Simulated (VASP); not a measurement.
The system is MnO2.

```
CELL_PARAMETERS angstrom
4.40042 0.00000 0.00000
0.00000 4.40042 0.00000
0.00000 0.00000 2.86708
ATOMIC_POSITIONS crystal
Mn 0.50000 0.50000 0.50000
Mn 0.00000 0.00000 0.00000
O 0.80492 0.19508 0.50000
O 0.69508 0.69508 0.00000
O 0.19508 0.80492 0.50000
O 0.30492 0.30492 0.00000
```

Base run:

```yaml
Program: VASP 6.6.1
Functional: PBE
Potentials_or_basis: VASP PAW PBE potentials, release 64 (Mn_pv, O)
Cutoff: 520 eV
k_mesh: 6 × 6 × 9
Occupations: fermi-dirac, width 0.05 eV
Spin: collinear spin, antiferromagnetic start
Starting_moments: "[4.0, -4.0, 0.0, 0.0, 0.0, 0.0] μB"
```

Its results: band gap on the k mesh zero (filled and empty bands overlap); pressure 3.9 GPa; net moment 0.00 μB per cell; site moments Mn +2.50, -2.50; O -0.05, +0.05 (each value once) μB; largest force 0.155 eV/Å.

Q: The run is repeated on the same cell with these changes: functional from PBE to PBEsol. What comes out?

A: Band gap on the k mesh zero (filled and empty bands overlap); pressure -5.6 GPa; net moment 0.00 μB per cell; site moments Mn +2.47, -2.47; O -0.05, +0.05 (each value once) μB; largest force 0.090 eV/Å.

PBEsol binds more tightly than PBE, so the same cell stands under less pressure.

Caveats: semilocal functionals often make such compounds metallic where correlation or magnetic order opens a gap, which also shifts bond lengths; the cell stands under pressure (at least some runs); the cell stands under tension (at least some runs); the PAW data sets were made with another functional, which shifts forces and pressure a little (at least some runs).

Wall times with 6 atoms in the input: PBEsol single point, 3.2 min on one MPI rank of AMD EPYC 7R13; PBE single point, 4.9 min on one MPI rank of Intel Xeon 8259CL. Launch command: `mpirun -np 1 vasp_std > vasp.out`. This isn't a like-for-like benchmark. The hosts were shared, so the times are rough.
